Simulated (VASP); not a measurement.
# ZrB (P-6m2) in VASP: a series of runs

Runs on ZrB. Level: PBE. Tasks: single point.

All numbers are computed with VASP 6.6.1; they aren't measurements. Logs are shortened: lines on timing, memory, paths and dates and some standing lists are left out, and cuts for length are marked.

**1. The cell of the first run**

Symmetry: P-6m2, No. 187, hexagonal system. The conventional cell has a = 2.865 Å, b = 2.865 Å, c = 2.805 Å, α = 90.00°, β = 90.00°, γ = 120.00°. Zr (site symmetry -6m2) has 6 B at 2.17 Å and 8 Zr at 2.81 to 2.86 Å within 2.9 Å. Within 2.9 Å of B (site symmetry -6m2) lie 6 Zr at 2.17 Å and 8 B at 2.81 to 2.86 Å.

The cell was generated, and may not be a known phase.

**2. Single point, PBE**

File INCAR:

```
  ALGO = Normal
  EDIFF = 1E-6
  ENCUT = 500
  GGA = PE
  GGA_COMPAT = False
  ISIF = 2
  ISMEAR = 0
  LASPH = True
  LCHARG = False
  LREAL = False
  LWAVE = False
  NBANDS = 14
  NELM = 120
  PREC = Accurate
  SIGMA = 0.1
```

File KPOINTS:

```
k-points
0
Gamma
  6 6 6
```

File POSCAR:

```
ZrB
1.0
    2.8648844700      0.0000000000      0.0000000000
   -1.4324422400      2.4810627300      0.0000000000
    0.0000000000      0.0000000000      2.8054058000
Zr B
1 1
Direct
    0.0000000000      0.0000000000      0.0000000000
    0.3333333300      0.6666666700      0.5000000000
```

Potentials or basis: VASP PAW PBE potentials, release 64 (Zr_sv, B).

On the command line:

```console
cat potpaw_PBE.64/Zr_sv/POTCAR potpaw_PBE.64/B/POTCAR > POTCAR
mpirun -np 1 vasp_std > vasp.out
```

OUTCAR:

```text
EDIFF = 1E-6
   ENCUT = 500
   GGA = PE
   ISIF = 2
   ISMEAR = 0
   LASPH = True
   LREAL = False
   NELM = 120
   PREC = Accurate

 ion  position               nearest neighbor table
   1  0.000  0.000  0.000-   2 2.17   2 2.17   2 2.17   2 2.17   2 2.17   2 2.17
   2  0.333  0.667  0.500-   1 2.17   1 2.17   1 2.17   1 2.17   1 2.17   1 2.17

  LATTYP: Found a hexagonal cell.
 ALAT       =     2.8648844700
 C/A-ratio  =     0.9792387195

  Lattice vectors:

 A1 = (   2.8648844700,   0.0000000000,   0.0000000000)
 A2 = (  -1.4324422400,   2.4810627300,   0.0000000000)
 A3 = (   0.0000000000,   0.0000000000,   2.8054058000)

Analysis of symmetry for initial positions (statically):
=====================================================================
 Subroutine PRICEL returns:
 Original cell was already a primitive cell.

 Routine SETGRP: Setting up the symmetry group for a
 hexagonal supercell.

 Subroutine GETGRP returns: Found 12 space group operations
 (whereof 12 operations were pure point group operations)
 out of a pool of 24 trial point group operations.

The static configuration has the point symmetry D_3h.

Analysis of symmetry for dynamics (positions and initial velocities):
=====================================================================
 Subroutine PRICEL returns:
 Original cell was already a primitive cell.

 Routine SETGRP: Setting up the symmetry group for a
 hexagonal supercell.

 Subroutine GETGRP returns: Found 12 space group operations
 (whereof 12 operations were pure point group operations)
 out of a pool of 24 trial point group operations.

The dynamic configuration has the point symmetry D_3h.

 Subroutine INISYM returns: Found 12 space group operations
 (whereof 12 operations are pure point group operations),
 and found     1 'primitive' translations

----------------------------------------------------------------------------------------

                                     Primitive cell

  volume of cell :      19.9407

  direct lattice vectors                    reciprocal lattice vectors
     2.864884470  0.000000000  0.000000000     0.349054215  0.201526546  0.000000000
    -1.432442240  2.481062730  0.000000000     0.000000000  0.403053090  0.000000000
     0.000000000  0.000000000  2.805405800     0.000000000  0.000000000  0.356454670

  length of vectors
     2.864884470  2.864884473  2.805405800     0.403053090  0.403053090  0.356454670

  position of ions in fractional coordinates (direct lattice)
[... 90 lines left out ...]
   NELECT =      15.0000    total number of electrons
   NUPDOWN=      -1.0000    fix difference up-down
   EMIN   =  10.00;   EMAX   =-10.00  energy-range for DOS
   EFERMI =   0.00;   METHOD = LEGACY
   ISMEAR =     0;   SIGMA  =   0.10  broadening in eV -4-tet -1-fermi 0-gaus
   EFERMI_NEDOS =   21; number of points for ismear=-14 and -15
   IALGO  =     38    algorithm
   IMIX   =      4    mixing-type and parameters
     AMIX     =   0.40;   BMIX     =  1.00
     AMIX_MAG =   1.60;   BMIX_MAG =  1.00
  volume/ion in A,a.u.               =       9.97        67.28
  Fermi-wavevector in a.u.,A,eV,Ry     =   1.488876  2.813567 30.160721  2.216750
  Thomas-Fermi vector in A             =   2.601855
   LORBIT       =      0    0 simple, 1 ext, 2 COOP (PROOUT), +10 PAW based schemes
   GGA     = PE    functional components
   LHFCALC =     F    Hartree Fock is set to
   AEXX    =    0.0000 exact exchange contribution
   IVDW    =     0    specifies the selected vdW correction
   LEPSILON=     F    determine dielectric tensor
   LRPA    =     F    only Hartree local field effects (RPA)
 non-spin polarized calculation
 Gauss-broadening in eV      SIGMA  =   0.10
  energy-cutoff  :      500.00
  volume of cell :       19.94
 maximum number of plane-waves:       516
 NGX is ok and might be reduce to    24
   NGX = 11   NGY = 11   NGZ = 11

 number of electron      15.0000000 magnetization

 Free energy of the ion-electron system (eV)
  ---------------------------------------------------
  ext. energy  EPLUGINS =         0.00000000
  ---------------------------------------------------
  free energy    TOTEN  =       -11.86157348 eV

  energy without entropy =      -11.85260614  energy(sigma->0) =      -11.85708981

 E-fermi :  12.8054     XC(G=0): -13.3325

 val. band max:       12.7538527171   @ k =   0.1667   0.1667   0.1667
 cond. band min:      12.8587348708   @ k =   0.1667   0.0000   0.3333
 fundamental gap:      0.1048821537
 Fermi energy:        12.8054292185

 k-point     1 :       0.0000    0.0000    0.0000
  band No.  band energies     occupation
      1     -34.4644      2.00000
      2     -11.8534      2.00000
      3     -11.6351      2.00000
      4     -11.6351      2.00000
      5       3.2049      2.00000
      6      10.4537      2.00000
      7      11.8434      2.00000
      8      11.8434      2.00000
      9      16.6098      0.00000
     10      19.7871      0.00000
     11      19.7871      0.00000
     12      21.9972      0.00000
     13      22.5443      0.00000
     14      22.5443      0.00000
[... 377 lines left out ...]
      1     -33.9238      2.00000
      2     -13.4873      2.00000
      3     -13.1304      2.00000
      4     -11.7922      2.00000
      5       5.6647      2.00000
      6       9.1733      2.00000
      7      11.2762      2.00000
      8      12.6616      1.95798
      9      14.8751      0.00000
     10      18.8054      0.00000
     11      22.3455      0.00000
     12      22.6787      0.00000
     13      25.2654      0.00000
     14      29.7773      0.00000

 [... further k-points ...]

------------------------ aborting loop because EDIFF is reached ----------------------------------------

  FORCE on cell =-STRESS in cart. coord.  units (eV):
  Direction    XX          YY          ZZ          XY          YZ          ZX
  --------------------------------------------------------------------------------------
  -------------------------------------------------------------------------------------
  Total       14.2095316     14.2095316     16.0864000     -0.0000000      0.0000000      0.0000000
  in kB     1141.6942030   1141.6942030   1292.4950771     -0.0000023      0.0000000      0.0000000
  external PRESSURE =    1191.9611610 kB  Pullay stress =       0.0000000 kB

 VOLUME and BASIS-vectors are now :
 -----------------------------------------------------------------------------
  energy-cutoff  :      500.00
  volume of cell :       19.94
      direct lattice vectors                 reciprocal lattice vectors
     2.864884470  0.000000000  0.000000000     0.349054215  0.201526546  0.000000000
    -1.432442240  2.481062730  0.000000000     0.000000000  0.403053090  0.000000000
     0.000000000  0.000000000  2.805405800     0.000000000  0.000000000  0.356454670

 POSITION                                       TOTAL-FORCE (eV/Angst)
 -----------------------------------------------------------------------------------
      0.00000      0.00000      0.00000         0.000000     -0.000000      0.000000
     -0.00000      1.65404      1.40270        -0.000000      0.000000      0.000000
 -----------------------------------------------------------------------------------
    total drift:                                0.000001     -0.000000      0.000000

  FREE ENERGIE OF THE ION-ELECTRON SYSTEM (eV)
  ---------------------------------------------------
  free  energy   TOTEN  =       -11.8615734761 eV

  energy  without entropy=      -11.8526061398  energy(sigma->0) =      -11.85708981
```

OSZICAR:

```text
N       E                     dE             d eps       ncg     rms          rms(c)
DAV:   1     0.100847627103E+03    0.10085E+03   -0.78556E+03   784   0.103E+03
DAV:   2    -0.991385254656E+01   -0.11076E+03   -0.10457E+03   988   0.294E+02
DAV:   3    -0.136590236550E+02   -0.37452E+01   -0.36995E+01  1118   0.455E+01
DAV:   4    -0.137192724147E+02   -0.60249E-01   -0.60224E-01   924   0.567E+00
DAV:   5    -0.137210285435E+02   -0.17561E-02   -0.17560E-02  1188   0.582E-01    0.374E+01
DAV:   6    -0.118212198565E+02    0.18998E+01   -0.32818E+00   882   0.161E+01    0.147E+01
DAV:   7    -0.118480425614E+02   -0.26823E-01   -0.22622E-01  1122   0.344E+00    0.692E+00
DAV:   8    -0.118627682786E+02   -0.14726E-01   -0.51513E-02  1178   0.203E+00    0.128E+00
DAV:   9    -0.118616018043E+02    0.11665E-02   -0.21475E-03  1036   0.436E-01    0.215E-01
DAV:  10    -0.118615746299E+02    0.27174E-04   -0.51750E-04   840   0.243E-01    0.922E-02
DAV:  11    -0.118615742998E+02    0.33011E-06   -0.37918E-05   946   0.689E-02    0.597E-03
DAV:  12    -0.118615734761E+02    0.82372E-06   -0.16226E-06   776   0.109E-02
   1 F= -.11861573E+02 E0= -.11857090E+02  d E =-.896734E-02
```

It took 6.9 s on 1 thread of Intel Xeon 8481C, shared host; peak memory 0.13 GiB.

What came out:

```
Free energy            : -11.8616 eV
Pressure               : 119.2 GPa
Band gap on the k mesh : zero (an odd number of electrons rules out a gap without spin polarisation)
```

Stress tensor (GPa, compression positive):
```
114.17   0.00   0.00
  0.00 114.17   0.00
  0.00   0.00 129.25
```

Caveat: the k points lie up to 0.42 Å⁻¹ apart, too coarse for converged energies and pressures of a metal; an odd number of electrons without spin polarisation forces a metal; a magnetic or distorted state may lie lower.

(Part 1 of 2 ends here.)

The gap in the log of VASP goes by the Fermi energy; the results here count the filled bands.